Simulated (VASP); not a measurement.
A run of VASP 6.6.1 is set up as follows.

Contents of INCAR:

```
SYSTEM = AlPCl2
ALGO = Normal
DIPOL = 0.5 0.5 0.472
EDIFF = 1E-6
ENCUT = 400
GGA = PE
GGA_COMPAT = .FALSE.
IDIPOL = 3
ISIF = 2
ISMEAR = 0
IVDW = 12
LASPH = .TRUE.
LCHARG = .FALSE.
LDIPOL = .TRUE.
LREAL = .FALSE.
LWAVE = .FALSE.
NBANDS = 19
NELM = 120
NELMDL = -8
PREC = Accurate
SIGMA = 0.02
```

File KPOINTS:

```
k-points
0
G
  9 9 1
  0 0 0
```

Contents of POSCAR:

```
AlPCl2
1.0
    3.8512817747      0.0000000000      0.0000000000
   -1.9256408873      3.3353078540      0.0000000000
    0.0000000000      0.0000000000     33.9600000000
Al P Cl
1 1 2
Direct
    0.3333333333      0.6666666667      0.4837814811
    0.6666666667      0.3333333333      0.4601246453
    0.3333333333      0.6666666667      0.5454831947
    0.6666666667      0.3333333333      0.3993032584
```

Potentials or basis: VASP PAW PBE potentials, release 64 (Al, P, Cl).

Launch:

```console
$ cat potpaw_PBE.64/Al/POTCAR potpaw_PBE.64/P/POTCAR potpaw_PBE.64/Cl/POTCAR > POTCAR
$ mpirun -np 1 vasp_std > vasp.out
```

**Question.** Predict the largest force.

**Answer.** 0.096 eV/Å.

**Question.** Estimate the dispersion energy per atom.

**Answer.** -0.176 eV.

**Question.** Estimate the band gap on the k mesh.

**Answer.** 1.81 eV.

Forces in eV/Å, atoms in the order of the input:
```
Al   0.000  0.000  0.033
P    0.000  0.000 -0.094
Cl   0.000  0.000 -0.035
Cl   0.000  0.000  0.096
```

Caveat: the cell differs from its parent crystal (biaxial strain -0.020, then relaxed in part).

The PBE+D3(BJ) single point behind this (4 atoms in its input) took 2.6 min of wall time on one MPI rank of Intel Xeon (Emerald Rapids). The host was shared, so the time is rough.
